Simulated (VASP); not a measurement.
A run of VASP 6.6.1 is set up as follows.

INCAR

```
ALGO = Normal
EDIFF = 1E-6
ENCUT = 500
GGA = CA
GGA_COMPAT = False
ISIF = 2
ISMEAR = -1
LASPH = True
LCHARG = True
LELF = True
LREAL = False
LVHAR = True
LWAVE = False
NBANDS = 12
NELM = 120
PREC = Accurate
SIGMA = 0.1
```

File KPOINTS:

```
k-points
0
Gamma
  6 6 6
```

POSCAR

```
In
1.0
    4.0049000000      0.0000000000      0.0000000000
    0.0000000000      4.0049000000      0.0000000000
    0.0000000000      0.0000000000      4.0049000000
In
1
Direct
    0.0000000000      0.0000000000      0.0000000000
```

Potentials or basis: VASP PAW LDA potentials, release 64 (In_d).

Command:

```console
$ cat potpaw_LDA.64/In_d/POTCAR > POTCAR
$ mpirun -np 1 vasp_std > vasp.out
```

**Question.** What does it give for the pressure?

**Answer.** -4.1 GPa.

Run time: the LDA single point behind this took 19 s of wall time on one MPI rank of AMD EPYC 7R43 (Zen 3). The host was shared with other jobs.
